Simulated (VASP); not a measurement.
A run of VASP 6.6.1 is set up as follows.

INCAR

```
  PREC = Accurate
  ENCUT = 520
  EDIFF = 1E-6
  ISMEAR = 0
  SIGMA = 0.01
  LREAL = False
  LASPH = True
  NELM = 80
  ALGO = Normal
  ISIF = 2
  LWAVE = False
  LCHARG = False
  GGA = PE
  NBANDS = 22
```

File KPOINTS:

```
Automatic mesh
0
Gamma
  6 6 4
```

File POSCAR:

```
NaCl
1.0
    3.9554594125      0.0000000000      0.0000000000
   -1.9777297063      3.4255283349      0.0000000000
    0.0000000000      0.0000000000      6.8388213783
Na Cl
2 2
Direct
    0.0000000000      0.0000000000      0.0000000000
    0.0000000000      0.0000000000      0.5000000000
    0.3333333333      0.6666666667      0.2500000000
    0.6666666667      0.3333333333      0.7500000000
```

Potentials or basis: VASP PAW PBE potentials, release 64 (Na_pv, Cl).

The run is started by

```console
$ cat potpaw_PBE.64/Na_pv/POTCAR potpaw_PBE.64/Cl/POTCAR > POTCAR
$ mpirun -np 1 vasp_std > vasp.out
```

(1) Estimate the pressure.

(2) Estimate the band gap on the k mesh.

## Answers

(1) 0.0 GPa.

(2) 4.90 eV.

The PBE single point behind this (4 atoms in its input) took 14 s (wall time) on one MPI rank of Intel Xeon 6975P-C (Granite Rapids). The host was shared with other jobs.
